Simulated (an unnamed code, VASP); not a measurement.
Ge: VASP beside the unnamed code

The input INCAR:

```
SYSTEM = Ge
ALGO     = Normal         ! electronic algorithm
EDIFF    = 1E-6           ! SCF threshold, eV
EDIFFG   = -0.04          ! ionic threshold
ENCUT    = 600            ! plane-wave cutoff, eV
GGA      = PE             ! functional
IBRION   = 2              ! ionic algorithm
ISIF     = 3              ! what is computed and relaxed
ISMEAR   = 0              ! smearing method
LASPH    = .True.         ! aspherical terms in the spheres
LCHARG   = .False.        ! write CHGCAR
LREAL    = .False.        ! projectors in reciprocal space
LWAVE    = .False.        ! write WAVECAR
NELM     = 80             ! most SCF steps
NSW      = 90             ! ionic steps
PREC     = Accurate       ! precision mode
SIGMA    = 0.1            ! smearing width, eV
```

Contents of KPOINTS:

```
k-points
0
Gamma
  6 6 4
  0 0 0
```

File POSCAR:

```
Ge
1.0
    3.5951919900      0.0000000000      0.0000000000
   -1.7975960000      3.1135276000      0.0000000000
    0.0000000000      0.0000000000      5.9903896100
Ge
4
Direct
    0.0000000000      0.0000000000      0.8025568000
    0.0000000000      0.0000000000      0.1974432000
    0.3333333300      0.6666666700      0.6146058900
    0.6666666700      0.3333333300      0.3853941100
```

Input for the unnamed code:

```yaml
crystal:
  lattice:
    - [3.59519199, 0.0, 0.0]
    - [-1.797596, 3.1135276, 0.0]
    - [0.0, 0.0, 5.99038961]
  atoms:
    - { symbol: Ge, position: [0.0, 0.0, 0.8025568] }
    - { symbol: Ge, position: [0.0, 0.0, 0.1974432] }
    - { symbol: Ge, position: [0.33333333, 0.66666667, 0.61460589] }
    - { symbol: Ge, position: [0.66666667, 0.33333333, 0.38539411] }
basis:
  ecutwfc: 420
kpoints:
  mp_grid: { grid: [6, 6, 4] }
hamiltonian:
  xc: pbe
scf:
  occupations: { method: gaussian, width: 0.1 }
  lower_state_search: "off"
output:
  forces: true
  stress: true
  eigenvalues: true
relax:
  adjacent_minimum: "off"
  f_tol: 0.04
  max_steps: 70
  cell: { stress_tol: 0.4 }
```

Alike in both runs: task relaxation of cell and atoms; functional PBE; k mesh 6 × 6 × 4; occupations gaussian, width 0.1 eV; no spin polarisation.

|  | VASP | unnamed code |
| --- | --- | --- |
| version | VASP 6.6.1 | unnamed code |
| potentials or method | VASP PAW PBE potentials, release 64 (Ge_d), cutoff 600 eV | scalar-relativistic, plane waves, PAW |
| valence electrons in the cell | 56 | 56 |

|  | VASP | unnamed code | unnamed code less VASP |
| --- | --- | --- | --- |
| gap on the k mesh at the Fermi level, each at its own relaxed structure (eV) | none | none | - |
| relaxed volume (Å³/atom) | 22.68 | 22.66 | -0.021 |
| relaxed cell length with the largest relative difference (Å) | 6.670 | 6.683 | +0.0133 |

A gap of «none» marks a metal or a gap that the smearing closes.

Noted on VASP's run: the volume moved by over 15 %.

Time and hardware:

|  | VASP | unnamed code |
| --- | --- | --- |
| wall time | not given | 111 s |
| run on | 1 core | 1 thread |
| processor | Intel Xeon 6975P-C | Intel Xeon at 2.5 GHz (Skylake/Cascade Lake) |
| launch command | `mpirun -np 1 vasp_std > vasp.out` | `dft run input.yaml --threads 1 --pin off --max-ram 2560MiB --backend cpu --events-out ev --progress --plain --runs-dir out` |

Each run was timed once on a host shared with other jobs, which can slow it. The unnamed code's time covers its whole relaxation, of 10 steps. The unnamed code was a development build. These times show the scale of the cost.
